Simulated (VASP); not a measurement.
# BaTiO3 (Pm-3m) in VASP: a series of runs

The runs below take BaTiO3 through single point, relaxation of cell and atoms, with PBE.

Everything below comes from runs of VASP 6.6.1. Logs are shortened: lines on timing, memory, paths and dates and some standing lists are left out, and cuts for length are marked.

## (1) The cell of the first run

Symmetry: Pm-3m, No. 221, cubic system. The conventional cell has a = 4.019 Å, b = 4.019 Å, c = 4.019 Å, α = 90.00°, β = 90.00°, γ = 90.00°. Ba (site symmetry m-3m) has 12 O at 2.84 Å and 8 Ti at 3.48 Å within 3.7 Å. Within 2.7 Å of Ti (site symmetry m-3m) lie 6 O at 2.01 Å. O (site symmetry 4/mmm) has 2 Ti at 2.01 Å within 2.7 Å.

## (2) Single point, PBE

INCAR

```
SYSTEM = BaTiO3
ALGO = Normal
EDIFF = 1E-6
ENCUT = 1340
GGA = PE
GGA_COMPAT = .FALSE.
ISIF = 2
ISMEAR = 0
LASPH = .TRUE.
LCHARG = .FALSE.
LREAL = .FALSE.
LWAVE = .FALSE.
NBANDS = 28
NELM = 120
PREC = Accurate
SIGMA = 0.02
```

KPOINTS

```
k-points
0
G
  8 8 8
  0 0 0
```

POSCAR

```
BaTiO3
1.0
    4.0192501411      0.0000000000      0.0000000000
    0.0000000000      4.0192501411      0.0000000000
    0.0000000000      0.0000000000      4.0192501411
Ba Ti O
1 1 3
Direct
    0.5000000000      0.5000000000      0.5000000000
    0.0000000000      0.0000000000      0.0000000000
    0.5000000000      0.0000000000      0.0000000000
    0.0000000000      0.5000000000      0.0000000000
    0.0000000000      0.0000000000      0.5000000000
```

Potentials or basis: VASP PAW PBE potentials, release 64 (Ba_sv, Ti_sv, O_h).

The run is started by

```sh
cat potpaw_PBE.64/Ba_sv/POTCAR potpaw_PBE.64/Ti_sv/POTCAR potpaw_PBE.64/O_h/POTCAR > POTCAR
mpirun -np 1 vasp_std > vasp.out
```

OUTCAR:

```text
SYSTEM = BaTiO3
   EDIFF = 1E-6
   ENCUT = 1340
   GGA = PE
   ISIF = 2
   ISMEAR = 0
   LASPH = .TRUE.
   LREAL = .FALSE.
   NELM = 120
   PREC = Accurate

 ion  position               nearest neighbor table
   1  0.500  0.500  0.500-   3 2.84   4 2.84   5 2.84   3 2.84   4 2.84   3 2.84   5 2.84   3 2.84
                             4 2.84   5 2.84   4 2.84   5 2.84   2 3.48   2 3.48   2 3.48   2 3.48
   2  0.000  0.000  0.000-   3 2.01   4 2.01   5 2.01   5 2.01   4 2.01   3 2.01   1 3.48   1 3.48
                             1 3.48   1 3.48   1 3.48   1 3.48   1 3.48   1 3.48
   3  0.500  0.000  0.000-   2 2.01   2 2.01   1 2.84   1 2.84   1 2.84   1 2.84
   4  0.000  0.500  0.000-   2 2.01   2 2.01   1 2.84   1 2.84   1 2.84   1 2.84
   5  0.000  0.000  0.500-   2 2.01   2 2.01   1 2.84   1 2.84   1 2.84   1 2.84

  LATTYP: Found a simple cubic cell.
 ALAT       =     4.0192501411

  Lattice vectors:

 A1 = (   4.0192501411,   0.0000000000,   0.0000000000)
 A2 = (   0.0000000000,   4.0192501411,   0.0000000000)
 A3 = (   0.0000000000,   0.0000000000,   4.0192501411)

Analysis of symmetry for initial positions (statically):
=====================================================================
 Subroutine PRICEL returns:
 Original cell was already a primitive cell.

 Routine SETGRP: Setting up the symmetry group for a
 simple cubic supercell.

 Subroutine GETGRP returns: Found 48 space group operations
 (whereof 48 operations were pure point group operations)
 out of a pool of 48 trial point group operations.

The static configuration has the point symmetry O_h .

Analysis of symmetry for dynamics (positions and initial velocities):
=====================================================================
 Subroutine PRICEL returns:
 Original cell was already a primitive cell.

 Routine SETGRP: Setting up the symmetry group for a
 simple cubic supercell.

 Subroutine GETGRP returns: Found 48 space group operations
 (whereof 48 operations were pure point group operations)
 out of a pool of 48 trial point group operations.

The dynamic configuration has the point symmetry O_h .

 Subroutine INISYM returns: Found 48 space group operations
 (whereof 48 operations are pure point group operations),
 and found     1 'primitive' translations

----------------------------------------------------------------------------------------

                                     Primitive cell

  volume of cell :      64.9285

  direct lattice vectors                    reciprocal lattice vectors
     4.019250141  0.000000000  0.000000000     0.248802629  0.000000000  0.000000000
     0.000000000  4.019250141  0.000000000     0.000000000  0.248802629  0.000000000
     0.000000000  0.000000000  4.019250141     0.000000000  0.000000000  0.248802629

  length of vectors
     4.019250141  4.019250141  4.019250141     0.248802629  0.248802629  0.248802629

  position of ions in fractional coordinates (direct lattice)
     0.500000000  0.500000000  0.500000000
     0.000000000  0.000000000  0.000000000
     0.500000000  0.000000000  0.000000000
     0.000000000  0.500000000  0.000000000
     0.000000000  0.000000000  0.500000000

  ion indices of the primitive-cell ions
   primitive index   ion index
                 1           1
                 2           2
                 3           3
                 4           4
                 5           5

----------------------------------------------------------------------------------------

 KPOINTS: k-points

Automatic generation of k-mesh.
 Grid dimensions read from file:
 generate k-points for:    8    8    8

 Generating k-lattice:

  Cartesian coordinates                     Fractional coordinates (reciprocal lattice)
     0.031100329  0.000000000  0.000000000     0.125000000  0.000000000  0.000000000
     0.000000000  0.031100329  0.000000000     0.000000000  0.125000000  0.000000000
     0.000000000  0.000000000  0.031100329     0.000000000  0.000000000  0.125000000

  Length of vectors
     0.031100329  0.031100329  0.031100329

  Shift w.r.t. Gamma in fractional coordinates (k-lattice)
     0.000000000  0.000000000  0.000000000

 Subroutine IBZKPT returns following result:
 ===========================================

 Found     35 irreducible k-points:

 Following reciprocal coordinates:
            Coordinates               Weight
  0.000000  0.000000  0.000000      1.000000
  0.125000  0.000000  0.000000      6.000000
  0.250000  0.000000  0.000000      6.000000
  0.375000  0.000000  0.000000      6.000000
  0.500000  0.000000  0.000000      3.000000
  0.125000  0.125000  0.000000     12.000000
[... 16 lines left out ...]
  0.375000  0.375000  0.125000     24.000000
  0.500000  0.375000  0.125000     24.000000
 [... further k-points ...]
   k-points           NKPTS =     35   k-points in BZ     NKDIM =     35   number of bands    NBANDS=     28
   number of dos      NEDOS =    301   number of ions     NIONS =      5
   total plane-waves  NPLWV = 110592
   dimension x,y,z NGX =    48 NGY =   48 NGZ =   48
   dimension x,y,z NGXF=    96 NGYF=   96 NGZF=   96
   ions per type =               1   1   3
   NGX,Y,Z   is equivalent  to a cutoff of  19.85, 19.85, 19.85 a.u.
   NGXF,Y,Z  is equivalent  to a cutoff of  39.71, 39.71, 39.71 a.u.
 SYSTEM =  BaTiO3
   PREC   = accura    normal or accurate (medium, high low for compatibility)
   ISTART =      0    job   : 0-new  1-cont  2-samecut
   ICHARG =      2    charge: 1-file 2-atom 10-const
   ISPIN  =      1    spin polarized calculation?
   LNONCOLLINEAR =      F non collinear calculations
   LSORBIT =      F    spin-orbit coupling
   LASPH  =      T    aspherical Exc in radial PAW
   ENCUT  = 1340.0 eV  98.49 Ry    9.92 a.u.  12.00 12.00 12.00*2*pi/ulx,y,z
   NELM   =    120;   NELMIN=  2; NELMDL= -5     # of ELM steps
   EDIFF  = 0.1E-05   stopping-criterion for ELM
   LREAL  =      F    real-space projection
   EDIFFG = 0.1E-04   stopping-criterion for IOM
   NSW    =      0    number of steps for IOM
   IBRION =     -1    ionic relax: 0-MD 1-quasi-New 2-CG
   NFREE  =      0    steps in history (QN), initial steepest desc. (CG)
   ISIF   =      2    stress and relaxation
   ISYM   =      2    0-nonsym 1-usesym 2-fastsym
   POTIM  = 0.5000    time-step for ionic-motion
   TEBEG  =    0.0;   TEEND  =   0.0 temperature during run
   PSTRESS=    0.0 pullay stress
   NELECT =      40.0000    total number of electrons
   NUPDOWN=      -1.0000    fix difference up-down
   EMIN   =  10.00;   EMAX   =-10.00  energy-range for DOS
   EFERMI =   0.00;   METHOD = LEGACY
   ISMEAR =     0;   SIGMA  =   0.02  broadening in eV -4-tet -1-fermi 0-gaus
   EFERMI_NEDOS =   21; number of points for ismear=-14 and -15
   IALGO  =     38    algorithm
   IMIX   =      4    mixing-type and parameters
     AMIX     =   0.40;   BMIX     =  1.00
     AMIX_MAG =   1.60;   BMIX_MAG =  1.00
  volume/ion in A,a.u.               =      12.99        87.63
  Fermi-wavevector in a.u.,A,eV,Ry     =   1.392996  2.632380 26.401250  1.940437
  Thomas-Fermi vector in A             =   2.516685
   LORBIT       =      0    0 simple, 1 ext, 2 COOP (PROOUT), +10 PAW based schemes
   GGA     = PE    functional components
   LHFCALC =     F    Hartree Fock is set to
   AEXX    =    0.0000 exact exchange contribution
   IVDW    =     0    specifies the selected vdW correction
   LEPSILON=     F    determine dielectric tensor
   LRPA    =     F    only Hartree local field effects (RPA)
 non-spin polarized calculation
 Gauss-broadening in eV      SIGMA  =   0.02
  energy-cutoff  :     1340.00
  volume of cell :       64.93
 maximum number of plane-waves:      7264
 NGX is ok and might be reduce to    48

 number of electron      39.9999999 magnetization

 Free energy of the ion-electron system (eV)
  ---------------------------------------------------
  ext. energy  EPLUGINS =         0.00000000
  ---------------------------------------------------
  free energy    TOTEN  =       -40.00866316 eV

  energy without entropy =      -40.00866316  energy(sigma->0) =      -40.00866316

 E-fermi :   4.3359     XC(G=0): -11.1977

 val. band max:        4.0886227520   @ k =   0.5000   0.5000   0.5000
 cond. band min:       5.8127597266   @ k =   0.0000   0.0000   0.0000
 fundamental gap:      1.7241369746
 Fermi energy:         4.3359445618

 k-point     1 :       0.0000    0.0000    0.0000
  band No.  band energies     occupation
      1     -52.5995      2.00000
      2     -28.8034      2.00000
      3     -28.8034      2.00000
      4     -28.8034      2.00000
      5     -20.7490      2.00000
      6     -12.7712      2.00000
[... 20 lines left out ...]
     27       9.1298      0.00000
     28      11.3440      0.00000

 k-point     2 :       0.1250    0.0000    0.0000
  band No.  band energies     occupation
      1     -52.5994      2.00000
      2     -28.8106      2.00000
      3     -28.8031      2.00000
      4     -28.8031      2.00000
      5     -20.7330      2.00000
      6     -12.7767      2.00000
[... 20 lines left out ...]
     27       9.4331      0.00000
     28      11.7164      0.00000

 k-point     3 :       0.2500    0.0000    0.0000
  band No.  band energies     occupation
      1     -52.5991      2.00000
      2     -28.8279      2.00000
      3     -28.8025      2.00000
      4     -28.8025      2.00000
      5     -20.6939      2.00000
      6     -12.8335      2.00000
[... 20 lines left out ...]
     27      10.2309      0.00000
     28      12.4030      0.00000

 k-point     4 :       0.3750    0.0000    0.0000
  band No.  band energies     occupation
      1     -52.5987      2.00000
      2     -28.8451      2.00000
      3     -28.8018      2.00000
      4     -28.8018      2.00000
      5     -20.6541      2.00000
      6     -12.9302      2.00000
[... 20 lines left out ...]
     27      11.1704      0.00000
     28      12.2876      0.00000

 k-point     5 :       0.5000    0.0000    0.0000
  band No.  band energies     occupation
      1     -52.5986      2.00000
      2     -28.8522      2.00000
      3     -28.8016      2.00000
      4     -28.8016      2.00000
      5     -20.6374      2.00000
      6     -12.9766      2.00000
[... 20 lines left out ...]
     27      11.6226      0.00000
     28      12.2390      0.00000

 k-point     6 :       0.1250    0.1250    0.0000
  band No.  band energies     occupation
      1     -52.5992      2.00000
      2     -28.8105      2.00000
      3     -28.8101      2.00000
      4     -28.8029      2.00000
      5     -20.7178      2.00000
      6     -12.7691      2.00000
[... 463 lines left out ...]
      5     -20.6050      2.00000
      6     -12.6475      2.00000
[... 20 lines left out ...]
     27      12.1186      0.00000
     28      12.5686      0.00000

 k-point    22 :       0.5000    0.2500    0.1250
  band No.  band energies     occupation
      1     -52.5980      2.00000
      2     -28.8503      2.00000
      3     -28.8251      2.00000
      4     -28.8076      2.00000
      5     -20.5917      2.00000
      6     -12.6519      2.00000
[... 20 lines left out ...]
     27      12.3748      0.00000
     28      12.5272      0.00000

 k-point    23 :       0.3750    0.3750    0.1250
  band No.  band energies     occupation
      1     -52.5978      2.00000
      2     -28.8424      2.00000
      3     -28.8421      2.00000
      4     -28.8073      2.00000
      5     -20.5777      2.00000
      6     -12.4958      2.00000
[... 20 lines left out ...]
     27      12.2787      0.00000
     28      12.9037      0.00000

 k-point    24 :       0.5000    0.3750    0.1250
  band No.  band energies     occupation
      1     -52.5977      2.00000
      2     -28.8492      2.00000
      3     -28.8419      2.00000
      4     -28.8070      2.00000
      5     -20.5663      2.00000
      6     -12.4405      2.00000
[... 20 lines left out ...]
     27      12.2222      0.00000
     28      13.0169      0.00000

 [... further k-points ...]

------------------------ aborting loop because EDIFF is reached ----------------------------------------

  FORCE on cell =-STRESS in cart. coord.  units (eV):
  Direction    XX          YY          ZZ          XY          YZ          ZX
  --------------------------------------------------------------------------------------
  -------------------------------------------------------------------------------------
  Total        0.6302051      0.6302051      0.6302051      0.0000000      0.0000000     -0.0000000
  in kB       15.5509658     15.5509658     15.5509658      0.0000000      0.0000000     -0.0000000
  external PRESSURE =      15.5509658 kB  Pullay stress =       0.0000000 kB

 VOLUME and BASIS-vectors are now :
 -----------------------------------------------------------------------------
  energy-cutoff  :     1340.00
  volume of cell :       64.93
      direct lattice vectors                 reciprocal lattice vectors
     4.019250141  0.000000000  0.000000000     0.248802629  0.000000000  0.000000000
     0.000000000  4.019250141  0.000000000     0.000000000  0.248802629  0.000000000
     0.000000000  0.000000000  4.019250141     0.000000000  0.000000000  0.248802629

 POSITION                                       TOTAL-FORCE (eV/Angst)
 -----------------------------------------------------------------------------------
      2.00963      2.00963      2.00963         0.000000      0.000000      0.000000
      0.00000      0.00000      0.00000         0.000000      0.000000      0.000000
      2.00963      0.00000      0.00000         0.000000      0.000000      0.000000
      0.00000      2.00963      0.00000         0.000000      0.000000      0.000000
      0.00000      0.00000      2.00963         0.000000      0.000000      0.000000
 -----------------------------------------------------------------------------------
    total drift:                                0.000000      0.000000      0.000000

  FREE ENERGIE OF THE ION-ELECTRON SYSTEM (eV)
  ---------------------------------------------------
  free  energy   TOTEN  =       -40.0086631568 eV

  energy  without entropy=      -40.0086631568  energy(sigma->0) =      -40.00866316
```

It took 3.5 min on 1 thread of Intel Xeon Platinum 8259CL at 2.50GHz (Skylake/Cascade Lake), shared host; peak memory 0.5 GiB.

What came out:

```
Free energy            : -40.0087 eV
Pressure               : 1.6 GPa
Band gap on the k mesh : 1.72 eV (least direct gap 1.88 eV)
```

Caveat: spin-orbit coupling is left out, which moves the levels of the heavy elements.

## (3) Single point, PBE

INCAR

```
SYSTEM = BaTiO3
ALGO = Normal ; EDIFF = 1E-6
ENCUT = 600 ; GGA = PE
GGA_COMPAT = .False. ; ISIF = 2
ISMEAR = 0 ; LASPH = .True.
LCHARG = .False. ; LREAL = .False.
LWAVE = .False. ; NBANDS = 28
NELM = 120 ; PREC = Accurate
SIGMA = 0.02
```

KPOINTS

```
k-points
0
Gamma
  8 8 8
  0 0 0
```

Changes to POSCAR since step 2:

```diff
@@ -2,5 +2,5 @@
 1.0
-    4.0192501411      0.0000000000      0.0000000000
-    0.0000000000      4.0192501411      0.0000000000
-    0.0000000000      0.0000000000      4.0192501411
+    4.0193174250      0.0000000000      0.0000000000
+    0.0000000000      4.0193174250      0.0000000000
+    0.0000000000      0.0000000000      4.0193174250
 Ba Ti O
```

Potentials or basis: VASP PAW PBE potentials, release 64 (Ba_sv, Ti_sv, O).

The run is started by

```sh
cat potpaw_PBE.64/Ba_sv/POTCAR potpaw_PBE.64/Ti_sv/POTCAR potpaw_PBE.64/O/POTCAR > POTCAR
mpirun -np 1 vasp_std > vasp.out
```

Run time: 68 s. Hardware: 1 thread of Intel Xeon (Emerald Rapids), shared host; peak memory 0.23 GiB.

The run converged. Its results:

```yaml
Free_energy: -39.9884 eV
Pressure: 1.5 GPa
Band_gap_on_the_k_mesh: 1.72 eV (least direct gap 1.88 eV)
```

Levels at points of the mesh, in eV from the valence-band top:
| k point | band 18 | band 19 | band 20 | band 21 | band 22 | band 23 |
| --- | --- | --- | --- | --- | --- | --- |
| (0.00, 0.00, 0.00) | -0.16 | -0.16 | -0.16 | 1.72 | 1.72 | 1.72 |
| (0.50, 0.00, 0.00) | -1.81 | -0.71 | -0.71 | 1.87 | 3.42 | 3.42 |
| (0.50, 0.50, 0.00) | -0.88 | -0.88 | -0.09 | 3.43 | 3.43 | 3.84 |
| (0.50, 0.50, 0.50) | 0.00 | 0.00 | 0.00 | 4.08 | 4.08 | 4.08 |

Caveat: spin-orbit coupling is left out, which moves the levels of the heavy elements. A hybrid or GW would open this gap; PBE tends to underestimate it.

[end of part 1 of 2]
